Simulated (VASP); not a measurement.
# Ta (P-1) in VASP: further runs

Runs on Ta. Level: PBE. Tasks: single point.

Everything below comes from runs of VASP 6.6.1. Logs are shortened: lines on timing, memory, paths and dates and some standing lists are left out, and cuts for length are marked.

### 1 The cell of the first run

The typed cell holds 4 atoms: a = 2.874 Å, b = 2.874 Å, c = 9.457 Å, α = 92.32°, β = 83.02°, γ = 109.47°.

### 2 Single point, PBE (the part above a cut slid along it)

File INCAR:

```
SYSTEM = Ta
ALGO = Normal ; EDIFF = 1E-6
ENCUT = 500 ; GGA = PE
GGA_COMPAT = .FALSE. ; ISIF = 2
ISMEAR = 0 ; KPAR = 4
LASPH = .TRUE. ; LCHARG = .FALSE.
LREAL = .FALSE. ; LWAVE = .FALSE.
NBANDS = 30 ; NELM = 120
PREC = Accurate ; SIGMA = 0.15
```

File KPOINTS:

```
k-points
0
G
  22 22 7
  0 0 0
```

File POSCAR:

```
Ta
1.0
   -1.6593948201      1.6593948201     -1.6593948201
   -1.6593948201     -1.6593948201      1.6593948201
   -0.6637579280      7.3013372083      5.9738213523
Ta
4
Direct
   -0.3500000000      0.0000000000      0.8750000000
    0.4500000000      0.5000000000      0.1250000000
   -0.1500000000      0.0000000000      0.3750000000
    0.2500000000      0.5000000000      0.6250000000
```

Potentials or basis: VASP PAW PBE potentials, release 64 (Ta_pv).

Started as:

```sh
$ cat potpaw_PBE.64/Ta_pv/POTCAR > POTCAR
$ mpirun -np 4 vasp_std > vasp.out
```

OUTCAR:

```text
SYSTEM = Ta
   EDIFF = 1E-6
   ENCUT = 500
   GGA = PE
   ISIF = 2
   ISMEAR = 0
   LASPH = .TRUE.
   LREAL = .FALSE.
   NELM = 120
   PREC = Accurate

 ion  position               nearest neighbor table
   1  0.650  0.000  0.875-   2 2.72   2 2.82   4 2.87   4 2.87   4 3.32   4 3.32   2 3.43
   2  0.450  0.500  0.125-   1 2.72   1 2.82   3 2.87   3 2.87   3 3.32   3 3.32   1 3.43
   3  0.850  0.000  0.375-   4 2.87   2 2.87   2 2.87   4 2.87   4 3.32   2 3.32   4 3.32   2 3.32

   4  0.250  0.500  0.625-   1 2.87   3 2.87   3 2.87   1 2.87   3 3.32   1 3.32   1 3.32   3 3.32

  LATTYP: Found a triclinic cell.
 ALAT       =     3.3187896402
 B/A-ratio  =     0.8660254038
 C/A-ratio  =     2.9444863728
 COS(alpha) =     0.0196078431
 COS(beta)  =     0.2377324638
 COS(gamma) =     0.5773502692

  Lattice vectors:

 A1 = (   3.3187896402,   0.0000000000,   0.0000000000)
 A2 = (   1.6593948201,  -1.6593948201,   1.6593948201)
 A3 = (   2.3231527481,  -5.6419423882,  -7.6332161724)

Analysis of symmetry for initial positions (statically):
=====================================================================
 Subroutine PRICEL returns:
 Original cell was already a primitive cell.

 Routine SETGRP: Setting up the symmetry group for a
 triclinic supercell.

 Subroutine GETGRP returns: Found  2 space group operations
 (whereof  1 operations were pure point group operations)
 out of a pool of  2 trial point group operations.

The static configuration has the point symmetry C_1 .
 The point group associated with its full space group is S_2 .

Analysis of symmetry for dynamics (positions and initial velocities):
=====================================================================
 Subroutine PRICEL returns:
 Original cell was already a primitive cell.

 Routine SETGRP: Setting up the symmetry group for a
 triclinic supercell.

 Subroutine GETGRP returns: Found  2 space group operations
 (whereof  1 operations were pure point group operations)
 out of a pool of  2 trial point group operations.

The dynamic configuration has the point symmetry C_1 .
 The point group associated with its full space group is S_2 .

 Subroutine INISYM returns: Found  2 space group operations
 (whereof  1 operations are pure point group operations),
 and found     1 'primitive' translations

----------------------------------------------------------------------------------------

                                     Primitive cell

  volume of cell :      73.1087

  direct lattice vectors                    reciprocal lattice vectors
    -1.659394820  1.659394820 -1.659394820    -0.301314668  0.120525867 -0.180788801
    -1.659394820 -1.659394820  1.659394820    -0.301314668 -0.150657334  0.150657334
    -0.663757928  7.301337208  5.973821352     0.000000000  0.075328667  0.075328667

  length of vectors
     2.874156138  2.874156138  9.457094753     0.371485672  0.369033595  0.106530823

  position of ions in fractional coordinates (direct lattice)
     0.650000000  1.000000000  0.875000000
     0.450000000  0.500000000  0.125000000
     0.850000000  1.000000000  0.375000000
     0.250000000  0.500000000  0.625000000

  ion indices of the primitive-cell ions
   primitive index   ion index
                 1           1
                 2           2
                 3           3
                 4           4

----------------------------------------------------------------------------------------

 KPOINTS: k-points

Automatic generation of k-mesh.
 Grid dimensions read from file:
 generate k-points for:   22   22    7

 Generating k-lattice:

  Cartesian coordinates                     Fractional coordinates (reciprocal lattice)
    -0.013696121  0.005478449 -0.008217673     0.045454545  0.000000000  0.000000000
    -0.013696121 -0.006848061  0.006848061     0.000000000  0.045454545 -0.000000000
     0.000000000  0.010761238  0.010761238     0.000000000  0.000000000  0.142857143

  Length of vectors
     0.016885712  0.016774254  0.015218689

  Shift w.r.t. Gamma in fractional coordinates (k-lattice)
     0.000000000  0.000000000  0.000000000

 Subroutine IBZKPT returns following result:
 ===========================================

 Found   1696 irreducible k-points:

 Following reciprocal coordinates:
            Coordinates               Weight
  0.000000  0.000000  0.000000      1.000000
  0.045455  0.000000 -0.000000      2.000000
  0.090909  0.000000 -0.000000      2.000000
  0.136364 -0.000000 -0.000000      2.000000
  0.181818 -0.000000 -0.000000      2.000000
  0.227273 -0.000000 -0.000000      2.000000
[... 16 lines left out ...]
  0.454545  0.045455 -0.000000      2.000000
  0.500000  0.045455 -0.000000      2.000000
 [... further k-points ...]
   k-points           NKPTS =   1696   k-points in BZ     NKDIM =   1696   number of bands    NBANDS=     30
   number of dos      NEDOS =    301   number of ions     NIONS =      4
   total plane-waves  NPLWV =  40320
   dimension x,y,z NGX =    24 NGY =   24 NGZ =   70
   dimension x,y,z NGXF=    48 NGYF=   48 NGZF=  140
   ions per type =               4
   NGX,Y,Z   is equivalent  to a cutoff of  13.88, 13.88, 12.31 a.u.
   NGXF,Y,Z  is equivalent  to a cutoff of  27.76, 27.76, 24.61 a.u.
 SYSTEM =  Ta
   PREC   = accura    normal or accurate (medium, high low for compatibility)
   ISTART =      0    job   : 0-new  1-cont  2-samecut
   ICHARG =      2    charge: 1-file 2-atom 10-const
   ISPIN  =      1    spin polarized calculation?
   LNONCOLLINEAR =      F non collinear calculations
   LSORBIT =      F    spin-orbit coupling
   LASPH  =      T    aspherical Exc in radial PAW
   ENCUT  =  500.0 eV  36.75 Ry    6.06 a.u.   5.24  5.24 17.24*2*pi/ulx,y,z
   NELM   =    120;   NELMIN=  2; NELMDL= -5     # of ELM steps
   EDIFF  = 0.1E-05   stopping-criterion for ELM
   LREAL  =      F    real-space projection
   EDIFFG = 0.1E-04   stopping-criterion for IOM
   NSW    =      0    number of steps for IOM
   IBRION =     -1    ionic relax: 0-MD 1-quasi-New 2-CG
   NFREE  =      0    steps in history (QN), initial steepest desc. (CG)
   ISIF   =      2    stress and relaxation
   ISYM   =      2    0-nonsym 1-usesym 2-fastsym
   POTIM  = 0.5000    time-step for ionic-motion
   TEBEG  =    0.0;   TEEND  =   0.0 temperature during run
   PSTRESS=    0.0 pullay stress
   NELECT =      44.0000    total number of electrons
   NUPDOWN=      -1.0000    fix difference up-down
   EMIN   =  10.00;   EMAX   =-10.00  energy-range for DOS
   EFERMI =   0.00;   METHOD = LEGACY
   ISMEAR =     0;   SIGMA  =   0.15  broadening in eV -4-tet -1-fermi 0-gaus
   EFERMI_NEDOS =   21; number of points for ismear=-14 and -15
   IALGO  =     38    algorithm
   IMIX   =      4    mixing-type and parameters
     AMIX     =   0.40;   BMIX     =  1.00
     AMIX_MAG =   1.60;   BMIX_MAG =  1.00
  volume/ion in A,a.u.               =      18.28       123.34
  Fermi-wavevector in a.u.,A,eV,Ry     =   1.382195  2.611970 25.993429  1.910463
  Thomas-Fermi vector in A             =   2.506909
   LORBIT       =      0    0 simple, 1 ext, 2 COOP (PROOUT), +10 PAW based schemes
   GGA     = PE    functional components
   LHFCALC =     F    Hartree Fock is set to
   AEXX    =    0.0000 exact exchange contribution
   IVDW    =     0    specifies the selected vdW correction
   LEPSILON=     F    determine dielectric tensor
   LRPA    =     F    only Hartree local field effects (RPA)
 non-spin polarized calculation
 Gauss-broadening in eV      SIGMA  =   0.15
  energy-cutoff  :      500.00
  volume of cell :       73.11
 maximum number of plane-waves:      1877
 NGX is ok and might be reduce to    24

 number of electron      43.9999999 magnetization

 Free energy of the ion-electron system (eV)
  ---------------------------------------------------
  ext. energy  EPLUGINS =         0.00000000
  ---------------------------------------------------
  free energy    TOTEN  =       -46.88206738 eV

  energy without entropy =      -46.82417774  energy(sigma->0) =      -46.85312256

 E-fermi :   5.4681     XC(G=0): -12.5322

 val. band max:        5.4680537457   @ k =   0.0455   0.3182   0.0000
 cond. band min:       5.4682957629   @ k =  -0.1364   0.0455   0.0000
 fundamental gap:      0.0002420172
 Fermi energy:         5.4680547429

 k-point     1 :       0.0000    0.0000    0.0000
  band No.  band energies     occupation
      1     -28.9647      2.00000
      2     -28.3873      2.00000
      3     -28.2959      2.00000
      4     -28.0832      2.00000
      5     -28.0102      2.00000
      6     -27.9206      2.00000
[... 22 lines left out ...]
     29       9.0773      0.00000
     30       9.1073      0.00000

 k-point     2 :       0.0455    0.0000   -0.0000
  band No.  band energies     occupation
      1     -28.9589      2.00000
      2     -28.3953      2.00000
      3     -28.2958      2.00000
      4     -28.0882      2.00000
      5     -28.0162      2.00000
      6     -27.9218      2.00000
[... 22 lines left out ...]
     29       9.0317      0.00000
     30       9.0953      0.00000

 k-point     3 :       0.0909    0.0000   -0.0000
  band No.  band energies     occupation
      1     -28.9420      2.00000
      2     -28.4166      2.00000
      3     -28.3004      2.00000
      4     -28.1058      2.00000
      5     -28.0345      2.00000
      6     -27.9259      2.00000
[... 22 lines left out ...]
     29       8.9318      0.00000
     30       9.0738      0.00000

 k-point     4 :       0.1364   -0.0000   -0.0000
  band No.  band energies     occupation
      1     -28.9153      2.00000
      2     -28.4478      2.00000
      3     -28.3195      2.00000
      4     -28.1437      2.00000
      5     -28.0658      2.00000
      6     -27.9351      2.00000
[... 616 lines left out ...]
     29       9.9424      0.00000
     30      10.1089      0.00000

 k-point    23 :       0.4545    0.0455   -0.0000
  band No.  band energies     occupation
      1     -28.8701      2.00000
      2     -28.8408      2.00000
      3     -28.6927      2.00000
      4     -28.6400      2.00000
      5     -28.5091      2.00000
      6     -28.1574      2.00000
[... 22 lines left out ...]
     29      10.0270      0.00000
     30      10.1288      0.00000

 k-point    24 :       0.5000    0.0455   -0.0000
  band No.  band energies     occupation
      1     -28.8738      2.00000
      2     -28.8495      2.00000
      3     -28.7030      2.00000
      4     -28.6506      2.00000
      5     -28.5164      2.00000
      6     -28.1559      2.00000
[... 22 lines left out ...]
     29      10.0257      0.00000
     30      10.1582      0.00000

 [... further k-points ...]

------------------------ aborting loop because EDIFF is reached ----------------------------------------

  FORCE on cell =-STRESS in cart. coord.  units (eV):
  Direction    XX          YY          ZZ          XY          YZ          ZX
  --------------------------------------------------------------------------------------
  -------------------------------------------------------------------------------------
  Total       -0.6109950      1.7478447      2.1565171      0.6695788      0.3572481     -0.3231094
  in kB      -13.3899541     38.3040116     47.2600661     14.6738169      7.8290912     -7.0809421
  external PRESSURE =      24.0580412 kB  Pullay stress =       0.0000000 kB

 VOLUME and BASIS-vectors are now :
 -----------------------------------------------------------------------------
  energy-cutoff  :      500.00
  volume of cell :       73.11
      direct lattice vectors                 reciprocal lattice vectors
    -1.659394820  1.659394820 -1.659394820    -0.301314668  0.120525867 -0.180788801
    -1.659394820 -1.659394820  1.659394820    -0.301314668 -0.150657334  0.150657334
    -0.663757928  7.301337208  5.973821352     0.000000000  0.075328667  0.075328667

 POSITION                                       TOTAL-FORCE (eV/Angst)
 -----------------------------------------------------------------------------------
     -1.65939      7.46728      4.14849        -0.342513     -0.545059     -0.635876
     -1.65939      0.82970      0.82970         0.342513      0.545059      0.635876
     -1.65939      4.14849      0.82970        -0.128375      0.100533      0.133264
     -1.65939      4.14849      4.14849         0.128375     -0.100533     -0.133264
 -----------------------------------------------------------------------------------
    total drift:                                0.000002     -0.000002      0.000002

  FREE ENERGIE OF THE ION-ELECTRON SYSTEM (eV)
  ---------------------------------------------------
  free  energy   TOTEN  =       -46.8820673825 eV

  energy  without entropy=      -46.8241777407  energy(sigma->0) =      -46.85312256
```

It took 4.9 min on 4 MPI ranks of Intel Xeon 6975P-C (Granite Rapids), shared host; peak memory 2.2 GiB.

What came out:

| Item | Value |
| --- | --- |
| Free energy | -46.8821 eV |
| Pressure | 2.4 GPa |
| Largest force | 0.905 eV/Å |
| Band gap on the k mesh | zero (bands 22 and 23 overlap by 1.22 eV) |

Forces in eV/Å, atoms in the order of the input:
```
Ta  -0.343 -0.545 -0.636
Ta   0.343  0.545  0.636
Ta  -0.128  0.101  0.133
Ta   0.128 -0.101 -0.133
```

Levels at points of the mesh, in eV from the Fermi level:
| k point | band 20 | band 21 | band 22 | band 23 | band 24 | band 25 |
| --- | --- | --- | --- | --- | --- | --- |
| (0.00, 0.00, 0.00) | -0.25 | 0.20 | 0.34 | 0.86 | 1.01 | 1.45 |
| (0.50, 0.00, 0.00) | -0.84 | -0.62 | 0.22 | 0.92 | 1.88 | 2.42 |
| (0.00, 0.50, 0.00) | -1.28 | -0.82 | -0.59 | 1.44 | 1.44 | 2.96 |
| (0.50, 0.50, 0.00) | -1.21 | 0.29 | 0.41 | 1.38 | 1.84 | 2.49 |

Caveat: the cell differs from its parent crystal (the part above a cut slid along it); the stress differs along the axes, from -1 to 5 GPa; spin-orbit coupling is left out, which moves the levels of the heavy elements.

### 3 Single point, PBE (the part above a cut slid along it)

File INCAR:

```
SYSTEM = Ta
PREC     = Accurate       ! precision mode
ENCUT    = 500            ! plane-wave cutoff, eV
EDIFF    = 1E-6           ! SCF threshold, eV
ISMEAR   = 0              ! smearing method
SIGMA    = 0.15           ! smearing width, eV
LREAL    = .False.        ! projectors in reciprocal space
LASPH    = .True.         ! aspherical terms in the spheres
NELM     = 120            ! most SCF steps
ALGO     = Normal         ! electronic algorithm
ISIF     = 2              ! what is computed and relaxed
LWAVE    = .False.        ! write WAVECAR
LCHARG   = .False.        ! write CHGCAR
GGA      = PE             ! functional
NBANDS   = 30             ! bands
GGA_COMPAT= .False.      
KPAR     = 4
```

File KPOINTS:

```
regular mesh
0
Gamma
  22 22 7
  0 0 0
```

File POSCAR:

```
Ta
1.0
   -1.6593948201      1.6593948201     -1.6593948201
   -1.6593948201     -1.6593948201      1.6593948201
   -0.1659394820      6.8035187623      6.4716397983
Ta
4
Direct
   -0.0875000000      0.0000000000      0.8750000000
    0.4875000000      0.5000000000      0.1250000000
   -0.0375000000      0.0000000000      0.3750000000
    0.4375000000      0.5000000000      0.6250000000
```

Potentials or basis: VASP PAW PBE potentials, release 64 (Ta_pv).

Started as:

```sh
$ cat potpaw_PBE.64/Ta_pv/POTCAR > POTCAR
$ mpirun -np 4 vasp_std > vasp.out
```

Wall time 24 min (4 MPI ranks of AMD EPYC 9755, shared host); peak memory 2.2 GiB.

Results (log left out):

* Free energy: -47.2231 eV
* Pressure: 0.5 GPa
* Largest force: 0.451 eV/Å
* Band gap on the k mesh: zero (bands 22 and 23 overlap by 1.93 eV)

Forces on the atoms (eV/Å):
```
Ta  -0.376  0.074 -0.239
Ta   0.376 -0.074  0.239
Ta  -0.112  0.014 -0.002
Ta   0.112 -0.014  0.002
```

Stress tensor (GPa, compression positive):
```
 0.53  1.01  0.49
 1.01 -0.46 -0.02
 0.49 -0.02  1.52
```

Levels at points of the mesh, in eV from the Fermi level:
| k point | band 20 | band 21 | band 22 | band 23 | band 24 | band 25 |
| --- | --- | --- | --- | --- | --- | --- |
| (0.00, 0.00, 0.00) | -0.13 | -0.09 | 0.53 | 0.74 | 0.92 | 1.51 |
| (0.50, 0.00, 0.00) | -1.18 | -0.63 | -0.43 | 1.34 | 1.71 | 3.19 |
| (0.00, 0.50, 0.00) | -1.34 | -0.68 | -0.41 | 1.50 | 1.51 | 3.04 |
| (0.50, 0.50, 0.00) | -1.49 | 1.01 | 1.05 | 1.44 | 1.69 | 1.84 |

Caveat: the cell differs from its parent crystal (the part above a cut slid along it); spin-orbit coupling is left out, which moves the levels of the heavy elements.
